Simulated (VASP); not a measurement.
# H4C2O in VASP: a series of runs

The runs below take H4C2O through single point, with PBE+D3(BJ).

Program: VASP 6.6.1. These are calculated values, not measurements. Logs are shortened: lines on timing, memory, paths and dates and some standing lists are left out, and cuts for length are marked.

### 1 The cell of the first run

The cell holds a disordered packing, 35 atoms: a = 8.662 Å, b = 8.662 Å, c = 8.662 Å, α = 90.00°, β = 90.00°, γ = 90.00°.

### 2 Single point, PBE+D3(BJ)

INCAR

```
SYSTEM = H4C2O
PREC = Accurate
ENCUT = 520
EDIFF = 1E-6
ISMEAR = -1
SIGMA = 0.05
LREAL = Auto
LASPH = .True.
NELM = 120
ALGO = Normal
ISIF = 2
LWAVE = .False.
LCHARG = .True.
GGA = PE
IVDW = 12
LELF = .True.
LVHAR = .True.
NBANDS = 68
GGA_COMPAT = .False.
```

KPOINTS

```
Automatic mesh
0
Gamma
  1 1 1
  0 0 0
```

POSCAR

```
H4C2O
1.0
    8.6623910000      0.0000000000      0.0000000000
    0.0000000000      8.6623910000      0.0000000000
    0.0000000000      0.0000000000      8.6623910000
C H O
10 20 5
Direct
    0.2536482133      0.0399543267      0.2249609836
    0.3215971202      0.1535488296      0.1750555938
    0.2077832783      0.6825020944      0.0110823905
    0.1236956402      0.6838758491      0.1234763012
    0.3182377706      0.4187181114      0.6786001694
    0.3652224888      0.4914347551      0.5656867717
    0.8958727446      0.3038422071      0.5253168554
    0.9461706358      0.2584621267      0.4029834257
    0.5386734448      0.9320867645      0.6881240988
    0.4491138763      0.9933285163      0.7788958037
    0.4011017281      0.2540522588      0.1520019126
    0.1941149967     -0.0691148668      0.2361819040
    0.0597640998      0.6724471338      0.2236103173
    0.2927136399      0.7106467487     -0.0755218738
    0.4323633048      0.5437413296      0.4837232584
    0.2723612915      0.3649685174      0.7885005422
    0.9652646712      0.2328571869      0.2853253796
    0.8619329236      0.3766973807      0.6182242293
    0.3592426156      1.0335945353      0.8554912841
    0.6234537323      0.9004442307      0.5993841654
    0.8146596015      0.6626807772      0.5004276533
    0.7182428039      0.6503400735      0.3437041805
    0.0927688441      0.1732777936      0.0511175263
   -0.0034863354      0.1269626365     -0.0812939522
    0.1795000941      0.0697036188      0.6795352461
    0.0127332050      0.1076838947      0.6327352344
    0.0768379077      0.8101458362      0.5879323619
    0.1102928741      0.6480658747      0.5484167131
    0.9117113277      0.6282907340      0.8756820144
    0.8997284930      0.4776279436      0.9803182516
    0.7111893241      0.6826752568      0.4543433793
   -0.0091314280      0.1911943250      0.0089120891
    0.0699922227      0.0417667593      0.7098617460
    0.0322774624      0.7084302706      0.5956207703
    0.8425618285      0.5562782839      0.9263031419
```

Potentials or basis: VASP PAW PBE potentials, release 64 (C, H, O).

On the command line:

```sh
> cat potpaw_PBE.64/C/POTCAR potpaw_PBE.64/H/POTCAR potpaw_PBE.64/O/POTCAR > POTCAR
> mpirun -np 1 vasp_gam > vasp.out
```

OUTCAR:

```text
SYSTEM = H4C2O
   PREC = Accurate
   ENCUT = 520
   EDIFF = 1E-6
   ISMEAR = -1
   LREAL = Auto
   LASPH = .True.
   NELM = 120
   ISIF = 2
   GGA = PE
   IVDW = 12
 IVDW          = 12

 ion  position               nearest neighbor table
   1  0.254  0.040  0.225-  12 1.08   2 1.23
   2  0.322  0.154  0.175-  11 1.13   1 1.23
   3  0.208  0.683  0.011-  14 1.08   4 1.22
   4  0.124  0.684  0.123-  13 1.03   3 1.22
   5  0.318  0.419  0.679-  16 1.13   6 1.23
   6  0.365  0.491  0.566-  15 1.02   5 1.23
   7  0.896  0.304  0.525-  18 1.06   8 1.21
   8  0.946  0.258  0.403-  17 1.06   7 1.21
   9  0.539  0.932  0.688-  20 1.10  10 1.23
  10  0.449  0.993  0.779-  19 1.08   9 1.23
  11  0.401  0.254  0.152-   2 1.13
  12  0.194  0.931  0.236-   1 1.08
  13  0.060  0.672  0.224-   4 1.03
  14  0.293  0.711  0.924-   3 1.08
  15  0.432  0.544  0.484-   6 1.02
  16  0.272  0.365  0.789-   5 1.13
[... 12 lines left out ...]
  29  0.912  0.628  0.876-  35 0.97
  30  0.900  0.478  0.980-  35 0.96
  31  0.711  0.683  0.454-  21 1.00  22 1.00
  32  0.991  0.191  0.009-  24 0.96  23 0.97
  33  0.070  0.042  0.710-  26 1.01  25 1.01
  34  0.032  0.708  0.596-  28 0.95  27 0.96
  35  0.843  0.556  0.926-  30 0.96  29 0.97

  LATTYP: Found a simple cubic cell.
 ALAT       =     8.6623910000

  Lattice vectors:

 A1 = (   8.6623910000,   0.0000000000,   0.0000000000)
 A2 = (   0.0000000000,   8.6623910000,   0.0000000000)
 A3 = (   0.0000000000,   0.0000000000,   8.6623910000)

Analysis of symmetry for initial positions (statically):
=====================================================================
 Subroutine PRICEL returns:
 Original cell was already a primitive cell.

 Routine SETGRP: Setting up the symmetry group for a
 simple cubic supercell.

 Subroutine GETGRP returns: Found  1 space group operations
 (whereof  1 operations were pure point group operations)
 out of a pool of 48 trial point group operations.

The static configuration has the point symmetry C_1 .

Analysis of symmetry for dynamics (positions and initial velocities):
=====================================================================
 Subroutine PRICEL returns:
 Original cell was already a primitive cell.

 Routine SETGRP: Setting up the symmetry group for a
 simple cubic supercell.

 Subroutine GETGRP returns: Found  1 space group operations
 (whereof  1 operations were pure point group operations)
 out of a pool of 48 trial point group operations.

The dynamic configuration has the point symmetry C_1 .

 Subroutine INISYM returns: Found  1 space group operations
 (whereof  1 operations are pure point group operations),
 and found     1 'primitive' translations

----------------------------------------------------------------------------------------

                                     Primitive cell

  volume of cell :     650.0000

  direct lattice vectors                    reciprocal lattice vectors
     8.662391000  0.000000000  0.000000000     0.115441568  0.000000000  0.000000000
     0.000000000  8.662391000  0.000000000     0.000000000  0.115441568  0.000000000
     0.000000000  0.000000000  8.662391000     0.000000000  0.000000000  0.115441568

  length of vectors
     8.662391000  8.662391000  8.662391000     0.115441568  0.115441568  0.115441568

  position of ions in fractional coordinates (direct lattice)
     0.253648213  0.039954327  0.224960984
     0.321597120  0.153548830  0.175055594
     0.207783278  0.682502094  0.011082391
     0.123695640  0.683875849  0.123476301
     0.318237771  0.418718111  0.678600169
     0.365222489  0.491434755  0.565686772
[... 27 lines left out ...]
     0.032277462  0.708430271  0.595620770
     0.842561829  0.556278284  0.926303142

  ion indices of the primitive-cell ions
   primitive index   ion index
                 1           1
                 2           2
                 3           3
                 4           4
                 5           5
                 6           6
[... 27 lines left out ...]
                34          34
                35          35

----------------------------------------------------------------------------------------

 KPOINTS: Automatic mesh

Automatic generation of k-mesh.
 Grid dimensions read from file:
 generate k-points for:    1    1    1

 Generating k-lattice:

  Cartesian coordinates                     Fractional coordinates (reciprocal lattice)
     0.115441568  0.000000000  0.000000000     1.000000000  0.000000000  0.000000000
     0.000000000  0.115441568  0.000000000     0.000000000  1.000000000  0.000000000
     0.000000000  0.000000000  0.115441568     0.000000000  0.000000000  1.000000000

  Length of vectors
     0.115441568  0.115441568  0.115441568

  Shift w.r.t. Gamma in fractional coordinates (k-lattice)
     0.000000000  0.000000000  0.000000000

 Subroutine IBZKPT returns following result:
 ===========================================

 Found      1 irreducible k-points:

 Following reciprocal coordinates:
            Coordinates               Weight
  0.000000  0.000000  0.000000      1.000000
   k-points           NKPTS =      1   k-points in BZ     NKDIM =      1   number of bands    NBANDS=     68
   number of dos      NEDOS =    301   number of ions     NIONS =     35
   total plane-waves  NPLWV = 262144
   dimension x,y,z NGX =    64 NGY =   64 NGZ =   64
   dimension x,y,z NGXF=   128 NGYF=  128 NGZF=  128
   ions per type =              10  20   5
   NGX,Y,Z   is equivalent  to a cutoff of  12.28, 12.28, 12.28 a.u.
   NGXF,Y,Z  is equivalent  to a cutoff of  24.57, 24.57, 24.57 a.u.
 SYSTEM =  H4C2O
   PREC   = accura    normal or accurate (medium, high low for compatibility)
   ISTART =      0    job   : 0-new  1-cont  2-samecut
   ICHARG =      2    charge: 1-file 2-atom 10-const
   ISPIN  =      1    spin polarized calculation?
   LNONCOLLINEAR =      F non collinear calculations
   LSORBIT =      F    spin-orbit coupling
   LASPH  =      T    aspherical Exc in radial PAW
   ENCUT  =  520.0 eV  38.22 Ry    6.18 a.u.  16.11 16.11 16.11*2*pi/ulx,y,z
   NELM   =    120;   NELMIN=  2; NELMDL= -5     # of ELM steps
   EDIFF  = 0.1E-05   stopping-criterion for ELM
   LREAL  =      T    real-space projection
   EDIFFG = 0.1E-04   stopping-criterion for IOM
   NSW    =      0    number of steps for IOM
   IBRION =     -1    ionic relax: 0-MD 1-quasi-New 2-CG
   NFREE  =      0    steps in history (QN), initial steepest desc. (CG)
   ISIF   =      2    stress and relaxation
   ISYM   =      2    0-nonsym 1-usesym 2-fastsym
   POTIM  = 0.5000    time-step for ionic-motion
   TEBEG  =    0.0;   TEEND  =   0.0 temperature during run
   PSTRESS=    0.0 pullay stress
   NELECT =      90.0000    total number of electrons
   NUPDOWN=      -1.0000    fix difference up-down
   EMIN   =  10.00;   EMAX   =-10.00  energy-range for DOS
   EFERMI =   0.00;   METHOD = LEGACY
   ISMEAR =    -1;   SIGMA  =   0.05  broadening in eV -4-tet -1-fermi 0-gaus
   EFERMI_NEDOS =   21; number of points for ismear=-14 and -15
   IALGO  =     38    algorithm
   IMIX   =      4    mixing-type and parameters
     AMIX     =   0.40;   BMIX     =  1.00
     AMIX_MAG =   1.60;   BMIX_MAG =  1.00
  volume/ion in A,a.u.               =      18.57       125.33
  Fermi-wavevector in a.u.,A,eV,Ry     =   0.846937  1.600479  9.759495  0.717303
  Thomas-Fermi vector in A             =   1.962364
   LORBIT       =      0    0 simple, 1 ext, 2 COOP (PROOUT), +10 PAW based schemes
   GGA     = PE    functional components
   LHFCALC =     F    Hartree Fock is set to
   AEXX    =    0.0000 exact exchange contribution
   IVDW    =    12    specifies the selected vdW correction
   LEPSILON=     F    determine dielectric tensor
   LRPA    =     F    only Hartree local field effects (RPA)
 non-spin polarized calculation
  energy-cutoff  :      520.00
  volume of cell :      650.00
 maximum number of plane-waves:      8731
   NGX = 33   NGY = 33   NGZ = 33

 number of electron      89.9999991 magnetization

 Free energy of the ion-electron system (eV)
  ---------------------------------------------------
  ext. energy  EPLUGINS =         0.00000000
  ---------------------------------------------------
  free energy    TOTEN  =      -186.71385730 eV

  energy without entropy =     -186.71385730  energy(sigma->0) =     -186.71385730

 E-fermi :  -3.2775     XC(G=0):  -5.2319

 val. band max:       -4.5022182659   @ k =   0.0000   0.0000   0.0000
 cond. band min:       0.4107209379   @ k =   0.0000   0.0000   0.0000
 fundamental gap:      4.9129392038
 Fermi energy:        -3.2774952851

 k-point     1 :       0.0000    0.0000    0.0000
  band No.  band energies     occupation
      1     -23.7134      2.00000
      2     -23.3486      2.00000
      3     -23.0003      2.00000
      4     -22.6882      2.00000
      5     -22.5030      2.00000
      6     -17.0411      2.00000
[... 49 lines left out ...]
     56       1.7360      0.00000
     57       2.1383      0.00000
 [bands above 57 left out]

------------------------ aborting loop because EDIFF is reached ----------------------------------------

 Edisp (eV)   -1.02969

 E8    (eV) :    -0.2353

  FORCE on cell =-STRESS in cart. coord.  units (eV):
  Direction    XX          YY          ZZ          XY          YZ          ZX
  --------------------------------------------------------------------------------------
  -------------------------------------------------------------------------------------
  Total      -3.59240    -3.65317    -4.96809    -1.72610     2.82573     1.79301
  in kB      -8.85487    -9.00465   -12.24579    -4.25463     6.96510     4.41957
  external pressure =      -10.04 kB  Pullay stress =        0.00 kB

 VOLUME and BASIS-vectors are now :
 -----------------------------------------------------------------------------
  energy-cutoff  :      520.00
  volume of cell :      650.00
      direct lattice vectors                 reciprocal lattice vectors
     8.662391000  0.000000000  0.000000000     0.115441568  0.000000000  0.000000000
     0.000000000  8.662391000  0.000000000     0.000000000  0.115441568  0.000000000
     0.000000000  0.000000000  8.662391000     0.000000000  0.000000000  0.115441568

 POSITION                                       TOTAL-FORCE (eV/Angst)
 -----------------------------------------------------------------------------------
      2.19720      0.34610      1.94870         0.471741      0.697435     -0.907063
      2.78580      1.33010      1.51640         0.797995      0.402811      0.491820
      1.79990      5.91210      0.09600         0.025354      0.606947      0.591346
      1.07150      5.92400      1.06960         1.336499     -0.219870     -1.663310
      2.75670      3.62710      5.87830        -0.095801      0.474066     -0.007278
      3.16370      4.25700      4.90020        -1.506879     -2.167245      3.325196
[... 27 lines left out ...]
      0.27960      6.13670      5.15950        -0.999596      0.252363      0.171107
      7.29860      4.81870      8.02400        -1.023298      0.204915     -0.213091
 -----------------------------------------------------------------------------------
    total drift:                               -0.007892     -0.018093     -0.001921

  FREE ENERGIE OF THE ION-ELECTRON SYSTEM (eV)
  ---------------------------------------------------
  free  energy   TOTEN  =      -187.7435483281 eV

  energy  without entropy=     -187.7435483280  energy(sigma->0) =     -187.74354833
```

Run time: 75 s. Hardware: 1 thread of Intel Xeon 8481C, shared host; peak memory 0.52 GiB.

What came out:

```
Free energy                : -187.7435 eV
Pressure                   : -1.0 GPa
Largest force              : 4.246 eV/Å
Band gap on the k mesh     : 4.91 eV
Dispersion energy per atom : -0.029 eV
```

Forces in eV/Å, atoms in the order of the input:
```
C    0.472  0.697 -0.907
C    0.798  0.403  0.492
C    0.025  0.607  0.591
C    1.336 -0.220 -1.663
C   -0.096  0.474 -0.007
C   -1.507 -2.167  3.325
C    0.308  0.377 -0.415
C   -0.569  0.329  0.455
C   -0.313  0.889  0.230
C    0.381 -0.731 -0.755
H   -1.198 -1.281  0.253
H    0.086  0.292  0.159
H   -1.057 -0.167  1.212
H   -0.221 -0.314 -0.121
H    1.079  1.044 -1.622
H    0.529  0.737 -1.699
H    0.324 -0.543 -0.649
H   -0.205 -0.117  0.674
H    0.406 -0.105  0.010
H   -0.531 -0.154  0.589
H   -0.501  0.251 -0.376
H    0.106  0.358  1.234
H    0.431  0.069  0.502
H   -0.264 -0.495 -1.055
H   -1.265 -0.478  0.543
H    0.227 -0.549  0.683
H   -0.199  0.958  0.419
H    1.021 -1.349 -0.400
H    0.381 -0.206  0.148
H    0.597 -0.195 -0.082
O    0.478 -0.456 -0.855
O   -0.147  0.590  0.562
O    1.109  0.994 -1.435
O   -1.000  0.252  0.171
O   -1.023  0.205 -0.213
```

Caveat: the k points lie up to 0.73 Å⁻¹ apart.

(Part 1 of 2 ends here.)
